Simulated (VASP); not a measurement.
# Ga2O3 (R-3c) in VASP: a series of runs

Ga2O3 is run at these levels: PBEsol, r2SCAN; tasks: single point.

All numbers are computed with VASP 6.6.1; they aren't measurements. Logs are shortened: lines on timing, memory, paths and dates and some standing lists are left out, and cuts for length are marked.

### Step 1. The cell of the first run

It takes space group R-3c (No. 167, trigonal). The conventional cell has a = 5.001 Å, b = 5.001 Å, c = 13.448 Å, α = 90.00°, β = 90.00°, γ = 120.00°. Ga (site symmetry 3) has 6 O at 1.93 to 2.08 Å within 2.6 Å. Within 2.9 Å of O (site symmetry 2) lie 4 Ga at 1.93 to 2.08 Å and 8 O at 2.62 to 2.84 Å.

### Step 2. Single point, PBEsol

INCAR

```
SYSTEM = Ga2O3
PREC = Accurate
ENCUT = 520
EDIFF = 1E-6
ISMEAR = 0
SIGMA = 0.02
LREAL = .FALSE.
LASPH = .TRUE.
NELM = 80
ALGO = Normal
ISIF = 2
LWAVE = .FALSE.
LCHARG = .FALSE.
GGA = PS
NBANDS = 55
```

KPOINTS

```
regular mesh
0
G
  6 6 6
  0 0 0
```

POSCAR

```
Ga2O3
1.0
    2.5003396034      1.4435717431      4.4826774567
   -2.5003396034      1.4435717431      4.4826774567
    0.0000000000     -2.8871434861      4.4826774567
Ga O
4 6
Direct
    0.3556974149      0.3556974149      0.3556974149
    0.1443025851      0.1443025851      0.1443025851
    0.6443025851      0.6443025851      0.6443025851
    0.8556974149      0.8556974149      0.8556974149
    0.5528008085      0.9471991915      0.2500000000
    0.2500000000      0.5528008085      0.9471991915
    0.9471991915      0.2500000000      0.5528008085
    0.4471991915      0.0528008085      0.7500000000
    0.7500000000      0.4471991915      0.0528008085
    0.0528008085      0.7500000000      0.4471991915
```

Potentials or basis: VASP PAW PBE potentials, release 64 (Ga_d, O).

Started as:

```
$ cat potpaw_PBE.64/Ga_d/POTCAR potpaw_PBE.64/O/POTCAR > POTCAR
$ mpirun -np 1 vasp_std > vasp.out
```

OUTCAR:

```text
SYSTEM = Ga2O3
   PREC = Accurate
   ENCUT = 520
   EDIFF = 1E-6
   ISMEAR = 0
   LREAL = .FALSE.
   LASPH = .TRUE.
   NELM = 80
   ISIF = 2
   GGA = PS

 ion  position               nearest neighbor table
   1  0.356  0.356  0.356-   8 1.93   9 1.93  10 1.93   6 2.08   7 2.08   5 2.08   2 2.84
   2  0.144  0.144  0.144-   8 1.93  10 1.93   9 1.93   7 2.08   6 2.08   5 2.08   1 2.84
   3  0.644  0.644  0.644-   5 1.93   6 1.93   7 1.93   9 2.08  10 2.08   8 2.08   4 2.84
   4  0.856  0.856  0.856-   5 1.93   7 1.93   6 1.93  10 2.08   9 2.08   8 2.08   3 2.84
   5  0.553  0.947  0.250-   3 1.93   4 1.93   1 2.08   2 2.08
   6  0.250  0.553  0.947-   3 1.93   4 1.93   1 2.08   2 2.08
   7  0.947  0.250  0.553-   4 1.93   3 1.93   2 2.08   1 2.08
   8  0.447  0.053  0.750-   1 1.93   2 1.93   3 2.08   4 2.08
   9  0.750  0.447  0.053-   1 1.93   2 1.93   3 2.08   4 2.08
  10  0.053  0.750  0.447-   2 1.93   1 1.93   4 2.08   3 2.08

  LATTYP: Found a trigonal (rhomboedric) cell.
 ALAT       =     5.3319784968
 COS(alpha) =     0.5602040591

  Lattice vectors:

 A1 = (   2.5003396034,   1.4435717431,   4.4826774567)
 A2 = (  -2.5003396034,   1.4435717431,   4.4826774567)
 A3 = (   0.0000000000,  -2.8871434861,   4.4826774567)

Analysis of symmetry for initial positions (statically):
=====================================================================
 Subroutine PRICEL returns:
 Original cell was already a primitive cell.

 Routine SETGRP: Setting up the symmetry group for a
 trigonal (rhombohedral) supercell.

 Subroutine GETGRP returns: Found 12 space group operations
 (whereof  6 operations were pure point group operations)
 out of a pool of 12 trial point group operations.

The static configuration has the point symmetry S_6 .
 The point group associated with its full space group is D_3d.

Analysis of symmetry for dynamics (positions and initial velocities):
=====================================================================
 Subroutine PRICEL returns:
 Original cell was already a primitive cell.

 Routine SETGRP: Setting up the symmetry group for a
 trigonal (rhombohedral) supercell.

 Subroutine GETGRP returns: Found 12 space group operations
 (whereof  6 operations were pure point group operations)
 out of a pool of 12 trial point group operations.

The dynamic configuration has the point symmetry S_6 .
 The point group associated with its full space group is D_3d.

 Subroutine INISYM returns: Found 12 space group operations
 (whereof  6 operations are pure point group operations),
 and found     1 'primitive' translations

----------------------------------------------------------------------------------------

                                     Primitive cell

  volume of cell :      97.0792

  direct lattice vectors                    reciprocal lattice vectors
     2.500339603  1.443571743  4.482677457     0.199972835  0.115454370  0.074360321
    -2.500339603  1.443571743  4.482677457    -0.199972835  0.115454370  0.074360321
     0.000000000 -2.887143486  4.482677457     0.000000000 -0.230908741  0.074360321

  length of vectors
     5.331978497  5.331978497  5.331978497     0.242586693  0.242586693  0.242586693

  position of ions in fractional coordinates (direct lattice)
     0.355697415  0.355697415  0.355697415
     0.144302585  0.144302585  0.144302585
     0.644302585  0.644302585  0.644302585
     0.855697415  0.855697415  0.855697415
     0.552800809  0.947199191  0.250000000
     0.250000000  0.552800809  0.947199191
     0.947199191  0.250000000  0.552800809
     0.447199191  0.052800809  0.750000000
     0.750000000  0.447199191  0.052800809
     0.052800809  0.750000000  0.447199191

  ion indices of the primitive-cell ions
   primitive index   ion index
                 1           1
                 2           2
                 3           3
                 4           4
                 5           5
                 6           6
                 7           7
                 8           8
                 9           9
                10          10

----------------------------------------------------------------------------------------

 KPOINTS: regular mesh

Automatic generation of k-mesh.
 Grid dimensions read from file:
 generate k-points for:    6    6    6

 Generating k-lattice:

  Cartesian coordinates                     Fractional coordinates (reciprocal lattice)
     0.033328806  0.019242395  0.012393387     0.166666667  0.000000000  0.000000000
    -0.033328806  0.019242395  0.012393387     0.000000000  0.166666667  0.000000000
     0.000000000 -0.038484790  0.012393387     0.000000000  0.000000000  0.166666667

  Length of vectors
     0.040431116  0.040431116  0.040431116

  Shift w.r.t. Gamma in fractional coordinates (k-lattice)
     0.000000000  0.000000000  0.000000000

 Subroutine IBZKPT returns following result:
 ===========================================

 Found     32 irreducible k-points:

 Following reciprocal coordinates:
            Coordinates               Weight
  0.000000  0.000000  0.000000      1.000000
  0.166667 -0.000000  0.000000      6.000000
  0.333333 -0.000000  0.000000      6.000000
  0.500000 -0.000000 -0.000000      3.000000
  0.166667  0.166667  0.000000      6.000000
  0.333333  0.166667  0.000000     12.000000
[... 16 lines left out ...]
  0.500000  0.500000  0.166667      6.000000
 -0.333333  0.500000  0.166667     12.000000
 [... further k-points ...]
   k-points           NKPTS =     32   k-points in BZ     NKDIM =     32   number of bands    NBANDS=     55
   number of dos      NEDOS =    301   number of ions     NIONS =     10
   total plane-waves  NPLWV =  64000
   dimension x,y,z NGX =    40 NGY =   40 NGZ =   40
   dimension x,y,z NGXF=    80 NGYF=   80 NGZF=   80
   ions per type =               4   6
   NGX,Y,Z   is equivalent  to a cutoff of  12.47, 12.47, 12.47 a.u.
   NGXF,Y,Z  is equivalent  to a cutoff of  24.94, 24.94, 24.94 a.u.
 SYSTEM =  Ga2O3
   PREC   = accura    normal or accurate (medium, high low for compatibility)
   ISTART =      0    job   : 0-new  1-cont  2-samecut
   ICHARG =      2    charge: 1-file 2-atom 10-const
   ISPIN  =      1    spin polarized calculation?
   LNONCOLLINEAR =      F non collinear calculations
   LSORBIT =      F    spin-orbit coupling
   LASPH  =      T    aspherical Exc in radial PAW
   ENCUT  =  520.0 eV  38.22 Ry    6.18 a.u.   9.91  9.91  9.91*2*pi/ulx,y,z
   NELM   =     80;   NELMIN=  2; NELMDL= -5     # of ELM steps
   EDIFF  = 0.1E-05   stopping-criterion for ELM
   LREAL  =      F    real-space projection
   EDIFFG = 0.1E-04   stopping-criterion for IOM
   NSW    =      0    number of steps for IOM
   IBRION =     -1    ionic relax: 0-MD 1-quasi-New 2-CG
   NFREE  =      0    steps in history (QN), initial steepest desc. (CG)
   ISIF   =      2    stress and relaxation
   ISYM   =      2    0-nonsym 1-usesym 2-fastsym
   POTIM  = 0.5000    time-step for ionic-motion
   TEBEG  =    0.0;   TEEND  =   0.0 temperature during run
   PSTRESS=    0.0 pullay stress
   NELECT =      88.0000    total number of electrons
   NUPDOWN=      -1.0000    fix difference up-down
   EMIN   =  10.00;   EMAX   =-10.00  energy-range for DOS
   EFERMI =   0.00;   METHOD = LEGACY
   ISMEAR =     0;   SIGMA  =   0.02  broadening in eV -4-tet -1-fermi 0-gaus
   EFERMI_NEDOS =   21; number of points for ismear=-14 and -15
   IALGO  =     38    algorithm
   IMIX   =      4    mixing-type and parameters
     AMIX     =   0.40;   BMIX     =  1.00
     AMIX_MAG =   1.60;   BMIX_MAG =  1.00
  volume/ion in A,a.u.               =       9.71        65.51
  Fermi-wavevector in a.u.,A,eV,Ry     =   1.584384  2.994051 34.154318  2.510272
  Thomas-Fermi vector in A             =   2.684010
   LORBIT       =      0    0 simple, 1 ext, 2 COOP (PROOUT), +10 PAW based schemes
   GGA     = PS    functional components
   LHFCALC =     F    Hartree Fock is set to
   AEXX    =    0.0000 exact exchange contribution
   IVDW    =     0    specifies the selected vdW correction
   LEPSILON=     F    determine dielectric tensor
   LRPA    =     F    only Hartree local field effects (RPA)
 non-spin polarized calculation
 Gauss-broadening in eV      SIGMA  =   0.02
  energy-cutoff  :      520.00
  volume of cell :       97.08
 maximum number of plane-waves:      2642
   NGX = 19   NGY = 19   NGZ = 19

 number of electron      87.9999977 magnetization

 Free energy of the ion-electron system (eV)
  ---------------------------------------------------
  ext. energy  EPLUGINS =         0.00000000
  ---------------------------------------------------
  free energy    TOTEN  =       -63.80823754 eV

  energy without entropy =      -63.80823754  energy(sigma->0) =      -63.80823754

 E-fermi :   4.4719     XC(G=0): -12.4337

 val. band max:        4.3458942192   @ k =  -0.1667   0.1667   0.0000
 cond. band min:       7.0470602581   @ k =   0.0000   0.0000   0.0000
 fundamental gap:      2.7011660389
 Fermi energy:         4.4719094465

 k-point     1 :       0.0000    0.0000    0.0000
  band No.  band energies     occupation
      1     -14.5914      2.00000
      2     -12.5455      2.00000
      3     -12.5455      2.00000
      4     -12.5267      2.00000
      5     -12.5025      2.00000
      6     -12.5025      2.00000
[... 47 lines left out ...]
     54      15.3221      0.00000
     55      16.5483      0.00000

 k-point     2 :       0.1667   -0.0000    0.0000
  band No.  band energies     occupation
      1     -14.4643      2.00000
      2     -12.6885      2.00000
      3     -12.5597      2.00000
      4     -12.5553      2.00000
      5     -12.5110      2.00000
      6     -12.4913      2.00000
[... 47 lines left out ...]
     54      15.9412      0.00000
     55      16.3601      0.00000

 k-point     3 :       0.3333   -0.0000    0.0000
  band No.  band energies     occupation
      1     -14.1078      2.00000
      2     -13.0759      2.00000
      3     -12.5950      2.00000
      4     -12.5861      2.00000
      5     -12.5174      2.00000
      6     -12.5036      2.00000
[... 1152 lines left out ...]
 k-point    23 :       0.5000    0.5000    0.1667
  band No.  band energies     occupation
      1     -13.7379      2.00000
      2     -13.1513      2.00000
      3     -12.8409      2.00000
      4     -12.6531      2.00000
      5     -12.5940      2.00000
      6     -12.5059      2.00000
[... 47 lines left out ...]
     54      16.3752      0.00000
     55      16.4991      0.00000

 k-point    24 :      -0.3333    0.5000    0.1667
  band No.  band energies     occupation
      1     -13.5417      2.00000
      2     -13.2235      2.00000
      3     -12.9114      2.00000
      4     -12.7797      2.00000
      5     -12.5424      2.00000
      6     -12.4961      2.00000
[... 47 lines left out ...]
     54      16.2128      0.00000
     55      16.5352      0.00000

 [... further k-points ...]

------------------------ aborting loop because EDIFF is reached ----------------------------------------

  FORCE on cell =-STRESS in cart. coord.  units (eV):
  Direction    XX          YY          ZZ          XY          YZ          ZX
  --------------------------------------------------------------------------------------
  -------------------------------------------------------------------------------------
  Total        0.4395297      0.4395297      0.4445076     -0.0000000      0.0000000      0.0000000
  in kB        7.2539184      7.2539184      7.3360733     -0.0000000      0.0000000      0.0000000
  external PRESSURE =       7.2813034 kB  Pullay stress =       0.0000000 kB

 VOLUME and BASIS-vectors are now :
 -----------------------------------------------------------------------------
  energy-cutoff  :      520.00
  volume of cell :       97.08
      direct lattice vectors                 reciprocal lattice vectors
     2.500339603  1.443571743  4.482677457     0.199972835  0.115454370  0.074360321
    -2.500339603  1.443571743  4.482677457    -0.199972835  0.115454370  0.074360321
     0.000000000 -2.887143486  4.482677457     0.000000000 -0.230908741  0.074360321

 POSITION                                       TOTAL-FORCE (eV/Angst)
 -----------------------------------------------------------------------------------
      0.00000      0.00000      4.78343         0.000000      0.000000      0.030990
      0.00000      0.00000      1.94059         0.000000     -0.000000     -0.030990
      0.00000      0.00000      8.66460         0.000000     -0.000000     -0.030990
      0.00000      0.00000     11.50745         0.000000      0.000000      0.030990
     -0.98613      1.44357      7.84469         0.011014     -0.000000     -0.000000
     -0.75710     -1.57580      7.84469        -0.005507      0.009538     -0.000000
      1.74323      0.13223      7.84469        -0.005507     -0.009538     -0.000000
      0.98613     -1.44357      5.60335        -0.011014     -0.000000     -0.000000
      0.75710      1.57580      5.60335         0.005507     -0.009538     -0.000000
     -1.74323     -0.13223      5.60335         0.005507      0.009538     -0.000000
 -----------------------------------------------------------------------------------
    total drift:                                0.000000     -0.000000     -0.000000

  FREE ENERGIE OF THE ION-ELECTRON SYSTEM (eV)
  ---------------------------------------------------
  free  energy   TOTEN  =       -63.8082375408 eV

  energy  without entropy=      -63.8082375408  energy(sigma->0) =      -63.80823754
```

Run time: 4.4 min. Hardware: 1 thread of Intel Xeon 8259CL, shared host; peak memory 0.31 GiB.

What came out:

* Free energy: -63.8082 eV
* Pressure: 0.7 GPa
* Largest force: 0.031 eV/Å
* Band gap on the k mesh: 2.70 eV (least direct gap 2.96 eV)

Forces in eV/Å, atoms in the order of the input:
```
Ga   0.000  0.000  0.031
Ga   0.000  0.000 -0.031
Ga   0.000  0.000 -0.031
Ga   0.000  0.000  0.031
O    0.011  0.000  0.000
O   -0.006  0.010  0.000
O   -0.006 -0.010  0.000
O   -0.011  0.000  0.000
O    0.006 -0.010  0.000
O    0.006  0.010  0.000
```

Levels at points of the mesh, in eV from the valence-band top:
```tsv
k point	band 42	band 43	band 44	band 45	band 46	band 47
(0.00, 0.00, 0.00)	-0.32	-0.26	-0.26	2.70	6.57	6.66
(0.50, 0.00, 0.00)	-1.00	-0.15	-0.15	6.30	6.30	6.61
(0.50, 0.50, 0.00)	-0.70	-0.25	-0.15	6.45	6.66	7.46
(0.50, 0.50, 0.50)	-0.31	-0.31	-0.31	5.76	5.76	7.74
```

Caveat: the PAW data sets were made with another functional, which shifts forces and pressure a little.

[end of part 1 of 2]
